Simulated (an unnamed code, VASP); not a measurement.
## One calculation of ZrB, two programs

```
Zr B
1.0
     0.00000    2.40654    2.40654
     2.40654    0.00000    2.40654
     2.40654    2.40654    0.00000
Zr B
1 1
Direct
  0.00000 0.00000 0.00000
  0.50000 0.50000 0.50000
```

Alike in both runs: task single point; functional PBEsol; k mesh 14 × 14 × 14; occupations gaussian, width 0.1 eV; no spin polarisation.

|  | VASP | unnamed code |
| --- | --- | --- |
| version | VASP 6.6.1 | unnamed code |
| potentials or method | VASP PAW PBE potentials, release 64 (Zr_sv, B), cutoff 520 eV | scalar-relativistic, plane waves, PAW |
| valence electrons in the cell | 15 | 15 |

|  | VASP | unnamed code | unnamed code less VASP |
| --- | --- | --- | --- |
| gap on the k mesh at the Fermi level (eV) | none | none | - |
| pressure (GPa) | 5.7 | 5.5 | -0.24 |

VASP's potentials were made for PBE, not for PBEsol. A gap of «none» marks a metal or a gap that the smearing closes.

Run times:

|  | VASP | unnamed code |
| --- | --- | --- |
| wall time | not given | 1.8 s |
| run on | 1 core | 1 thread |
| processor | AMD EPYC 7R13 | Arm Neoverse V2 |
| launch command | `mpirun -np 1 vasp_std > vasp.out` | `dft run input.yaml --threads 1 --pin off --max-ram 2560MiB --backend cpu --events-out ev --progress --plain --runs-dir out` |

Each time is that of a single run on a host shared with other jobs, which can slow it. A run may also have computed things that aren't shown. The unnamed code was a development build. These times show the scale of the cost.
